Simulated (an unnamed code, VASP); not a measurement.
Two plane-wave programs on AlN

```xyz
4
Lattice="3.1299 0.0000 -0.4695 -1.5649 2.7106 0.2347 -0.7525 0.0000 5.0170" Properties=species:S:1:pos:R:3 pbc="T T T"
Al   -0.0013    1.8070    0.0087
Al    1.1874    0.9035    2.2824
N    -0.2884    1.8070    1.9229
N     0.9002    0.9035    4.1966
```

Change from the starting cell: engineering shear strain xz -0.3000, normal strain along z +0.0000.

Alike in both runs: task relaxation of the atoms; functional PBE; k mesh 9 × 9 × 6; occupations gaussian, width 0.05 eV; no spin polarisation.

|  | VASP | unnamed code |
| --- | --- | --- |
| version | VASP 6.6.1 | unnamed code |
| potentials or method | VASP PAW PBE potentials, release 64 (Al, N) | scalar-relativistic, plane waves, PAW |
| plane-wave cutoff (eV) | 520 | 520 |
| valence electrons in the cell | 16 | 16 |

|  | VASP | unnamed code | unnamed code less VASP |
| --- | --- | --- | --- |
| gap on the k mesh at the Fermi level, each at its own relaxed structure (eV) | 2.42 | 2.42 | -0.003 |

The unnamed code's warnings: stress scf threshold loose.

Cost of the runs:

|  | VASP | unnamed code |
| --- | --- | --- |
| wall time | not given | 87 s |
| run on | 1 core | 1 thread |
| processor | Intel Xeon 6975P-C (Granite Rapids) | Arm Neoverse N1 |
| launch command | `mpirun -np 1 vasp_std > vasp.out` | `dft run input.yaml --threads 1 --pin off --max-ram 2048MiB --backend cpu --events-out ev --progress --plain --runs-dir out` |

Each run was timed once on a host shared with other jobs, which can slow it. The unnamed code's time covers its whole relaxation, of 5 steps. The unnamed code was a development build. These times show the scale of the cost.
